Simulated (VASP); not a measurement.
Input of a VASP 6.6.1 run:

The input INCAR:

```
SYSTEM = TiSi18N24
PREC = Accurate
ENCUT = 520
EDIFF = 1E-6
ISMEAR = -1
SIGMA = 0.01
LREAL = Auto
LASPH = .TRUE.
NELM = 120
ALGO = Normal
ISIF = 2
LWAVE = .FALSE.
LCHARG = .TRUE.
GGA = PE
LELF = .TRUE.
LVHAR = .TRUE.
NBANDS = 129
GGA_COMPAT = .FALSE.
ISYM = -1
```

Contents of KPOINTS:

```
explicit points
1
Reciprocal
  0.25000000   0.25000000   0.25000000 1
```

The input POSCAR:

```
TiSi18N24
1.0
    7.6633883300      0.0000000000      0.0000000000
   -3.8316941700      6.6366889800      0.0000000000
    0.0000000000      0.0000000000      8.7784169900
Si N Ti
18 24 1
Direct
    0.2302318048      0.8245124966      0.2486305905
    0.4056583900      0.2326850037      0.0827554673
    0.8233250942      0.5912995188      0.0836973227
    0.1758567122      0.4090170578      0.2487791367
    0.5932510797      0.7676782829      0.2494070403
    0.7684699588      0.1737202095      0.0834299625
    0.2321459522      0.8196997051      0.5857233720
    0.3989484421      0.2279320313      0.4152764677
    0.8244414341      0.5889608526      0.4158945746
    0.1605924432      0.3885115014      0.5893808651
    0.5892896159      0.7602968913      0.5866642022
    0.7670964311      0.1706845090      0.4155000844
    0.2297043499      0.8255788416      0.9183065704
    0.4062325186      0.2288733139      0.7535502138
    0.8222026227      0.5878224837      0.7532471979
    0.1758555330      0.4116224232      0.9196496372
    0.5930136932      0.7665685427      0.9182543970
    0.7693998003      0.1732882170      0.7534157932
    0.3343312571      0.6686353712      0.2498696522
    0.6653312281      0.3310210870      0.0828869261
    0.9681641536      0.6660194584      0.2491404774
    0.2954180318      0.9708306385      0.0839420138
    0.6691566243      0.6984411977      0.0845521466
    0.3341243286      0.3060827479      0.2475077229
    0.0306709472      0.3310489623      0.0844165868
    0.6985085924      0.0278846878      0.2488449800
    0.3287757769      0.6564958842      0.5841770795
    0.6623186898      0.3280158233      0.4165641714
    0.9656781474      0.6714188375      0.5856538834
    0.2913512295      0.9640935441      0.4178982388
    0.6760146849      0.7051364037      0.4174849525
    0.3286649099      0.2927367857      0.5871342186
    0.0294169100      0.3316115923      0.4136983928
    0.7127637633      0.0275952362      0.5857234859
    0.3347230609      0.6704013121      0.9193765811
    0.6641474928      0.3279278276      0.7511356555
    0.9671906031      0.6704546519      0.9184294855
    0.2968882033      0.9670846441      0.7519489001
    0.6621836887      0.6895129505      0.7537742861
    0.3282333785      0.3005667444      0.9167811246
    0.0266415584      0.3489826037      0.7596826407
    0.7032202625      0.0279701219      0.9180182497
    0.0172506597      0.0078426155      0.5212666481
```

Potentials or basis: VASP PAW PBE potentials, release 64 (Si, N, Ti_sv).

Launch:

```bash
$ cat potpaw_PBE.64/Si/POTCAR potpaw_PBE.64/N/POTCAR potpaw_PBE.64/Ti_sv/POTCAR > POTCAR
$ mpirun -np 1 vasp_std > vasp.out
```

Task: What does it give for the pressure?

Result: 1.9 GPa.

Task: Estimate the largest force.

Result: 2.015 eV/Å.

Stress tensor (GPa, compression positive):
```
 0.29  0.69 -0.05
 0.69  0.09  0.07
-0.05  0.07  5.40
```

The PBE single point behind this (43 atoms in its input) took 3.8 min (wall time) on one MPI rank of Intel Xeon Platinum 8259CL (Skylake/Cascade Lake). The host was shared, so the time is rough.
